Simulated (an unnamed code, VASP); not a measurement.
**Two plane-wave programs on TiC**

File POSCAR:

```
TiC
1.0
    0.0000000000      2.1640000000      2.1640000000
    2.1640000000      0.0000000000      2.1640000000
    2.1640000000      2.1640000000      0.0000000000
Ti C
1 1
Direct
   -0.0606515712     -0.0606515712      0.0606515712
    0.5000000000      0.5000000000      0.5000000000
```

The input INCAR.step1:

```
SYSTEM = TiC
PREC     = Accurate       ! precision mode
ENCUT    = 520            ! plane-wave cutoff, eV
ISMEAR   = 0              ! smearing method
SIGMA    = 0.15           ! smearing width, eV
LREAL    = .False.        ! projectors in reciprocal space
LASPH    = .True.         ! aspherical terms in the spheres
NELM     = 60             ! most SCF steps
NBANDS   = 15             ! bands
GGA      = PE             ! functional
ALGO     = Normal         ! electronic algorithm
EDIFF    = 1E-4           ! SCF threshold, eV
LWAVE    = .True.         ! write WAVECAR
LCHARG   = .False.        ! write CHGCAR
```

INCAR.step2

```
SYSTEM = TiC
PREC     = Accurate       ! precision mode
ENCUT    = 520            ! plane-wave cutoff, eV
EDIFF    = 1E-7           ! SCF threshold, eV
ISMEAR   = 0              ! smearing method
SIGMA    = 0.15           ! smearing width, eV
LREAL    = .False.        ! projectors in reciprocal space
LASPH    = .True.         ! aspherical terms in the spheres
NELM     = 60             ! most SCF steps
ALGO     = Normal         ! electronic algorithm
ISIF     = 2              ! what is computed and relaxed
LWAVE    = .False.        ! write WAVECAR
LCHARG   = .True.         ! write CHGCAR
METAGGA  = R2SCAN         ! meta-GGA
LMIXTAU  = .True.       
LELF     = .True.         ! ELF
LVHAR    = .True.       
NBANDS   = 15             ! bands
ISTART   = 1
```

Contents of KPOINTS:

```
Automatic mesh
0
Gamma
  18 18 18
  0 0 0
```

Input for the unnamed code:

```yaml
crystal:
  lattice:
    - [0.0, 2.164, 2.164]
    - [2.164, 0.0, 2.164]
    - [2.164, 2.164, 0.0]
  atoms:
    - { symbol: Ti, position: [-0.0606515712, -0.0606515712, 0.0606515712] }
    - { symbol: C, position: [0.5, 0.5, 0.5] }
basis:
  ecutwfc: 500
kpoints:
  mp_grid: { grid: [18, 18, 18] }
hamiltonian:
  xc: r2scan
scf:
  occupations: { method: gaussian, width: 0.15 }
output:
  forces: true
  stress: true
  eigenvalues: true
```

Change from the starting cell: all Ti atoms moved +0.263 Å, as atom 1 towards its neighbour atom 2 (C) at 2.164 Å.

Alike in both runs: task single point; functional r2SCAN; k mesh 18 × 18 × 18; occupations gaussian, width 0.15 eV; no spin polarisation.

```csv
,VASP,unnamed code
version,VASP 6.6.1,unnamed code
potentials or method,"VASP PAW PBE potentials, release 64 (Ti_sv, C)","scalar-relativistic, plane waves, PAW"
plane-wave cutoff (eV),520,500
valence electrons in the cell,16,16
```

|  | VASP | unnamed code | unnamed code less VASP |
| --- | --- | --- | --- |
| gap on the k mesh at the Fermi level (eV) | none | none | - |
| pressure (GPa) | 9.7 | 8.7 | -1.01 |
| traceless stress, the component that is largest in VASP (GPa) | 16.05 | 15.58 | -0.468 |
| rms of the force components (eV/Å) | 1.664 | 1.620 | -0.0443 |

VASP's potentials were made for PBE, not for r2SCAN. Atom by atom the forces differ by 0.044 eV/Å (rms over components). A gap of «none» marks a metal or a gap that the smearing closes.

Time and hardware:

|  | unnamed code | VASP |
| --- | --- | --- |
| wall time | 46 s | not given |
| run on | 1 thread | 1 core |
| processor | Intel Xeon at 2.5 GHz (Skylake/Cascade Lake) | Intel Xeon 6975P-C (Granite Rapids) |
| launch command | `dft run input.yaml --threads 1 --pin off --max-ram 2560MiB --backend cpu --events-out ev --progress --plain --runs-dir out` | `mpirun -np 1 vasp_std > vasp.out` |

Each time is that of a single run on a shared host, so it is rough. A run may also have computed things that aren't shown. The unnamed code was a development build. These times show the scale of the cost.
